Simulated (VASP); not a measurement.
# CdTe (F-43m) in VASP: a series of runs

CdTe is run at these levels: PBE, LDA; tasks: single point.

Everything below comes from runs of VASP 6.6.1. Logs are shortened: lines on timing, memory, paths and dates and some standing lists are left out, and cuts for length are marked.

**1. The cell of the first run**

The structure is cubic, space group F-43m (No. 216). Conventional cell: a = 6.556 Å, b = 6.556 Å, c = 6.556 Å, α = 90.00°, β = 90.00°, γ = 90.00°. Cd (site symmetry -43m) has 4 Te at 2.84 Å within 3.7 Å. Te (site symmetry -43m) has 4 Cd at 2.84 Å within 3.7 Å.

**2. Single point, PBE**

Contents of INCAR:

```
SYSTEM = CdTe
PREC     = Accurate       ! precision mode
ENCUT    = 500            ! plane-wave cutoff, eV
EDIFF    = 1E-6           ! SCF threshold, eV
ISMEAR   = 0              ! smearing method
SIGMA    = 0.01           ! smearing width, eV
LREAL    = Auto         
LASPH    = .TRUE.         ! aspherical terms in the spheres
NELM     = 120            ! most SCF steps
ALGO     = Normal         ! electronic algorithm
ISIF     = 2              ! what is computed and relaxed
LWAVE    = .FALSE.        ! write WAVECAR
LCHARG   = .FALSE.        ! write CHGCAR
GGA      = PE             ! functional
NBANDS   = 166            ! bands
GGA_COMPAT= .FALSE.
```

Contents of KPOINTS:

```
Automatic mesh
0
Gamma
  1 1 1
  0.25 0.25 0.25
```

Contents of POSCAR:

```
CdTe
1.0
   -6.5562488702      6.5562488702     -6.5562488702
    6.5562488702      6.5562488702      6.5562488702
    6.5562488702     -6.5562488702     -6.5562488702
Cd Te
16 16
Direct
    0.0000000000      0.0000000000      0.0000000000
    0.0000000000      0.2500000000      0.7500000000
    0.0000000000      0.5000000000      0.5000000000
    0.0000000000      0.7500000000      0.2500000000
    0.2500000000      0.0000000000      0.7500000000
    0.2500000000      0.2500000000      0.5000000000
    0.2500000000      0.5000000000      0.2500000000
    0.2500000000      0.7500000000      0.0000000000
    0.5000000000      0.0000000000      0.5000000000
    0.5000000000      0.2500000000      0.2500000000
    0.5000000000      0.5000000000      0.0000000000
    0.5000000000      0.7500000000      0.7500000000
    0.7500000000      0.0000000000      0.2500000000
    0.7500000000      0.2500000000      0.0000000000
    0.7500000000      0.5000000000      0.7500000000
    0.7500000000      0.7500000000      0.5000000000
    0.0000000000      0.0000000000      0.7500000000
    0.0000000000      0.2500000000      0.5000000000
    0.0000000000      0.5000000000      0.2500000000
    0.0000000000      0.7500000000      0.0000000000
    0.2500000000      0.0000000000      0.5000000000
    0.2500000000      0.2500000000      0.2500000000
    0.2500000000      0.5000000000      0.0000000000
    0.2500000000      0.7500000000      0.7500000000
    0.5000000000      0.0000000000      0.2500000000
    0.5000000000      0.2500000000      0.0000000000
    0.5000000000      0.5000000000      0.7500000000
    0.5000000000      0.7500000000      0.5000000000
    0.7500000000      0.0000000000      0.0000000000
    0.7500000000      0.2500000000      0.7500000000
    0.7500000000      0.5000000000      0.5000000000
    0.7500000000      0.7500000000      0.2500000000
```

Potentials or basis: VASP PAW PBE potentials, release 64 (Cd, Te).

The run is started by

```sh
> cat potpaw_PBE.64/Cd/POTCAR potpaw_PBE.64/Te/POTCAR > POTCAR
> mpirun -np 1 vasp_std > vasp.out
```

OUTCAR:

```text
SYSTEM = CdTe
   PREC = Accurate
   ENCUT = 500
   EDIFF = 1E-6
   ISMEAR = 0
   LREAL = Auto
   LASPH = .TRUE.
   NELM = 120
   ISIF = 2
   GGA = PE

 ion  position               nearest neighbor table
   1  0.000  0.000  0.000-  17 2.84  20 2.84  22 2.84  29 2.84
   2  0.000  0.250  0.750-  17 2.84  18 2.84  23 2.84  30 2.84
   3  0.000  0.500  0.500-  18 2.84  19 2.84  24 2.84  31 2.84
   4  0.000  0.750  0.250-  19 2.84  20 2.84  21 2.84  32 2.84
   5  0.250  0.000  0.750-  17 2.84  21 2.84  24 2.84  26 2.84
   6  0.250  0.250  0.500-  18 2.84  21 2.84  22 2.84  27 2.84
[... 24 lines left out ...]
  31  0.750  0.500  0.500-   3 2.84  10 2.84  15 2.84  16 2.84
  32  0.750  0.750  0.250-   4 2.84  11 2.84  13 2.84  16 2.84

  LATTYP: Found a body centered cubic cell.
 ALAT       =    13.1124977404

  Lattice vectors:

 A1 = (  -6.5562488702,   6.5562488702,  -6.5562488702)
 A2 = (   6.5562488702,   6.5562488702,   6.5562488702)
 A3 = (   6.5562488702,  -6.5562488702,  -6.5562488702)

Analysis of symmetry for initial positions (statically):
=====================================================================
 Subroutine PRICEL returns following result:

  LATTYP: Found a face centered cubic cell.
 ALAT       =     6.5562488702

  Lattice vectors:

 A1 = (   3.2781244351,   0.0000000000,   3.2781244351)
 A2 = (   0.0000000000,  -3.2781244351,   3.2781244351)
 A3 = (   3.2781244351,  -3.2781244351,   0.0000000000)

  16 primitive cells build up your supercell.

 Routine SETGRP: Setting up the symmetry group for a
 body centered cubic supercell.

 Subroutine GETGRP returns: Found 24 space group operations
 (whereof 24 operations were pure point group operations)
 out of a pool of 48 trial point group operations.

The static configuration has the point symmetry T_d .

Analysis of symmetry for dynamics (positions and initial velocities):
=====================================================================
 Subroutine PRICEL returns following result:

  LATTYP: Found a face centered cubic cell.
 ALAT       =     6.5562488702

  Lattice vectors:

 A1 = (   3.2781244351,   0.0000000000,   3.2781244351)
 A2 = (   0.0000000000,  -3.2781244351,   3.2781244351)
 A3 = (   3.2781244351,  -3.2781244351,   0.0000000000)

  16 primitive cells build up your supercell.

 Routine SETGRP: Setting up the symmetry group for a
 body centered cubic supercell.

 Subroutine GETGRP returns: Found 24 space group operations
 (whereof 24 operations were pure point group operations)
 out of a pool of 48 trial point group operations.

The dynamic configuration has the point symmetry T_d .

 Subroutine INISYM returns: Found 24 space group operations
 (whereof 24 operations are pure point group operations),
 and found    16 'primitive' translations

----------------------------------------------------------------------------------------

                                     Primitive cell

  volume of cell :      70.4541

  direct lattice vectors                    reciprocal lattice vectors
     3.278124435  0.000000000  3.278124435     0.152526242  0.152526242  0.152526242
     0.000000000 -3.278124435  3.278124435    -0.152526242 -0.152526242  0.152526242
     3.278124435 -3.278124435  0.000000000     0.152526242 -0.152526242 -0.152526242

  length of vectors
     4.635968035  4.635968035  4.635968035     0.264183200  0.264183200  0.264183200

  position of ions in fractional coordinates (direct lattice)
     0.000000000  0.000000000  0.000000000
     0.250000000  0.250000000  0.250000000

  ion indices of the primitive-cell ions
   primitive index   ion index
                 1           1
                 2          17

----------------------------------------------------------------------------------------

 KPOINTS: Automatic mesh

Automatic generation of k-mesh.
 Grid dimensions read from file:
 generate k-points for:    1    1    1

 Generating k-lattice:

  Cartesian coordinates                     Fractional coordinates (reciprocal lattice)
     0.000000000  0.076263121 -0.076263121     1.000000000  0.000000000  0.000000000
     0.076263121  0.076263121  0.000000000     0.000000000  1.000000000  0.000000000
     0.076263121  0.000000000 -0.076263121     0.000000000  0.000000000  1.000000000

  Length of vectors
     0.107852340  0.107852340  0.107852340

  Shift w.r.t. Gamma in fractional coordinates (k-lattice)
     0.250000000  0.250000000  0.250000000

 Subroutine IBZKPT returns following result:
 ===========================================

 Found      1 irreducible k-points:

 Following reciprocal coordinates:
            Coordinates               Weight
  0.250000  0.250000  0.250000      2.000000
   k-points           NKPTS =      1   k-points in BZ     NKDIM =      1   number of bands    NBANDS=    166
   number of dos      NEDOS =    301   number of ions     NIONS =     32
   total plane-waves  NPLWV = 592704
   dimension x,y,z NGX =    84 NGY =   84 NGZ =   84
   dimension x,y,z NGXF=   168 NGYF=  168 NGZF=  168
   ions per type =              16  16
   NGX,Y,Z   is equivalent  to a cutoff of  12.30, 12.30, 12.30 a.u.
   NGXF,Y,Z  is equivalent  to a cutoff of  24.59, 24.59, 24.59 a.u.
 SYSTEM =  CdTe
   PREC   = accura    normal or accurate (medium, high low for compatibility)
   ISTART =      0    job   : 0-new  1-cont  2-samecut
   ICHARG =      2    charge: 1-file 2-atom 10-const
   ISPIN  =      1    spin polarized calculation?
   LNONCOLLINEAR =      F non collinear calculations
   LSORBIT =      F    spin-orbit coupling
   LASPH  =      T    aspherical Exc in radial PAW
   ENCUT  =  500.0 eV  36.75 Ry    6.06 a.u.  20.70 20.70 20.70*2*pi/ulx,y,z
   NELM   =    120;   NELMIN=  2; NELMDL= -5     # of ELM steps
   EDIFF  = 0.1E-05   stopping-criterion for ELM
   LREAL  =      T    real-space projection
   EDIFFG = 0.1E-04   stopping-criterion for IOM
   NSW    =      0    number of steps for IOM
   IBRION =     -1    ionic relax: 0-MD 1-quasi-New 2-CG
   NFREE  =      0    steps in history (QN), initial steepest desc. (CG)
   ISIF   =      2    stress and relaxation
   ISYM   =      2    0-nonsym 1-usesym 2-fastsym
   POTIM  = 0.5000    time-step for ionic-motion
   TEBEG  =    0.0;   TEEND  =   0.0 temperature during run
   PSTRESS=    0.0 pullay stress
   NELECT =     288.0000    total number of electrons
   NUPDOWN=      -1.0000    fix difference up-down
   EMIN   =  10.00;   EMAX   =-10.00  energy-range for DOS
   EFERMI =   0.00;   METHOD = LEGACY
   ISMEAR =     0;   SIGMA  =   0.01  broadening in eV -4-tet -1-fermi 0-gaus
   EFERMI_NEDOS =   21; number of points for ismear=-14 and -15
   IALGO  =     38    algorithm
   IMIX   =      4    mixing-type and parameters
     AMIX     =   0.40;   BMIX     =  1.00
     AMIX_MAG =   1.60;   BMIX_MAG =  1.00
  volume/ion in A,a.u.               =      35.23       237.72
  Fermi-wavevector in a.u.,A,eV,Ry     =   1.038796  1.963040 14.682005  1.079097
  Thomas-Fermi vector in A             =   2.173297
   LORBIT       =      0    0 simple, 1 ext, 2 COOP (PROOUT), +10 PAW based schemes
   GGA     = PE    functional components
   LHFCALC =     F    Hartree Fock is set to
   AEXX    =    0.0000 exact exchange contribution
   IVDW    =     0    specifies the selected vdW correction
   LEPSILON=     F    determine dielectric tensor
   LRPA    =     F    only Hartree local field effects (RPA)
 non-spin polarized calculation
 Gauss-broadening in eV      SIGMA  =   0.01
  energy-cutoff  :      500.00
  volume of cell :     1127.27
 maximum number of plane-waves:     28580
 NGX is ok and might be reduce to    84

 number of electron     288.0000119 magnetization

 Free energy of the ion-electron system (eV)
  ---------------------------------------------------
  ext. energy  EPLUGINS =         0.00000000
  ---------------------------------------------------
  free energy    TOTEN  =       -76.07793686 eV

  energy without entropy =      -76.07793686  energy(sigma->0) =      -76.07793686

 E-fermi :   1.7546     XC(G=0):  -8.4189

 val. band max:        1.6618554883   @ k =   0.2500   0.2500   0.2500
 cond. band min:       3.9813466364   @ k =   0.2500   0.2500   0.2500
 fundamental gap:      2.3194911481
 Fermi energy:         1.7546302752

 k-point     1 :       0.2500    0.2500    0.2500
  band No.  band energies     occupation
      1      -8.7303      2.00000
      2      -8.7303      2.00000
      3      -8.7303      2.00000
      4      -8.7303      2.00000
      5      -8.4954      2.00000
      6      -8.4954      2.00000
[... 148 lines left out ...]
    155       5.0056      0.00000
    156       5.0056      0.00000
 [bands above 156 left out]

------------------------ aborting loop because EDIFF is reached ----------------------------------------

  FORCE on cell =-STRESS in cart. coord.  units (eV):
  Direction    XX          YY          ZZ          XY          YZ          ZX
  --------------------------------------------------------------------------------------
  -------------------------------------------------------------------------------------
  Total       10.1199965     10.1199965     10.1199965     -0.0000000     -0.0000000     -0.0000000
  in kB       14.3835028     14.3835028     14.3835028     -0.0000000     -0.0000000     -0.0000000
  external PRESSURE =      14.3835028 kB  Pullay stress =       0.0000000 kB

 VOLUME and BASIS-vectors are now :
 -----------------------------------------------------------------------------
  energy-cutoff  :      500.00
  volume of cell :     1127.27
      direct lattice vectors                 reciprocal lattice vectors
    -6.556248870  6.556248870 -6.556248870     0.000000000  0.076263121 -0.076263121
     6.556248870  6.556248870  6.556248870     0.076263121  0.076263121  0.000000000
     6.556248870 -6.556248870 -6.556248870     0.076263121  0.000000000 -0.076263121

 POSITION                                       TOTAL-FORCE (eV/Angst)
 -----------------------------------------------------------------------------------
      0.00000      0.00000      0.00000         0.000000      0.000000     -0.000000
      6.55625     -3.27812     -3.27812         0.000000      0.000000      0.000000
      6.55625      0.00000      0.00000         0.000000      0.000000     -0.000000
      6.55625      3.27812      3.27812         0.000000      0.000000      0.000000
      3.27812     -3.27812     -6.55625         0.000000      0.000000      0.000000
      3.27812      0.00000     -3.27812         0.000000     -0.000000     -0.000000
[... 24 lines left out ...]
      1.63906      4.91719     -4.91719        -0.000000      0.000000      0.000000
      1.63906      8.19531     -1.63906        -0.000000      0.000000      0.000000
 -----------------------------------------------------------------------------------
    total drift:                                0.000001     -0.000000     -0.000001

  FREE ENERGIE OF THE ION-ELECTRON SYSTEM (eV)
  ---------------------------------------------------
  free  energy   TOTEN  =       -76.0779368593 eV

  energy  without entropy=      -76.0779368593  energy(sigma->0) =      -76.07793686
```

Wall time 7.1 min (1 thread of Oxide Virtual Turin-like, shared host); peak memory 1 GiB.

Results:

| Property | Result |
| --- | --- |
| Free energy | -76.0779 eV |
| Pressure | 1.4 GPa |
| Band gap on the k mesh | 2.32 eV |

Levels at points of the mesh, in eV from the valence-band top:
```tsv
k point	band 140	band 141	band 142	band 143	band 144	band 145	band 146	band 147	band 148	band 149
(0.25, 0.25, 0.25)	0.00	0.00	0.00	0.00	0.00	2.32	2.32	2.32	2.32	3.34
```

Caveat: the k points lie up to 0.68 Å⁻¹ apart; spin-orbit coupling is left out, which moves the levels of the heavy elements; a shifted mesh leaves out Γ, where band edges can lie.

**3. Single point, LDA**

Contents of INCAR:

```
SYSTEM = CdTe
  PREC = Accurate
  ENCUT = 500
  EDIFF = 1E-6
  ISMEAR = 0
  SIGMA = 0.01
  LREAL = Auto
  LASPH = .TRUE.
  NELM = 120
  ALGO = Normal
  ISIF = 2
  LWAVE = .FALSE.
  LCHARG = .TRUE.
  GGA = CA
  LELF = .TRUE.
  LVHAR = .TRUE.
  NBANDS = 166
  GGA_COMPAT = .FALSE.
```

KPOINTS is that of step 2.

POSCAR is that of step 2.

Potentials or basis: VASP PAW LDA potentials, release 64 (Cd, Te).

The run is started by

```sh
> cat potpaw_LDA.64/Cd/POTCAR potpaw_LDA.64/Te/POTCAR > POTCAR
> mpirun -np 1 vasp_std > vasp.out
```

Wall time 5.3 min (1 thread of Oxide Virtual Turin-like, shared host); peak memory 0.74 GiB.

It converged, with:

```yaml
Free_energy: -95.3769 eV
Pressure: -2.2 GPa
Band_gap_on_the_k_mesh: 2.16 eV
```

Levels at points of the mesh, in eV from the valence-band top:
```tsv
k point	band 142	band 143	band 144	band 145	band 146	band 147
(0.25, 0.25, 0.25)	0.00	0.00	0.00	2.16	2.16	2.16
```

Caveat: the k points lie up to 0.68 Å⁻¹ apart; spin-orbit coupling is left out, which moves the levels of the heavy elements; a shifted mesh leaves out Γ, where band edges can lie. A k mesh can miss the band edges.
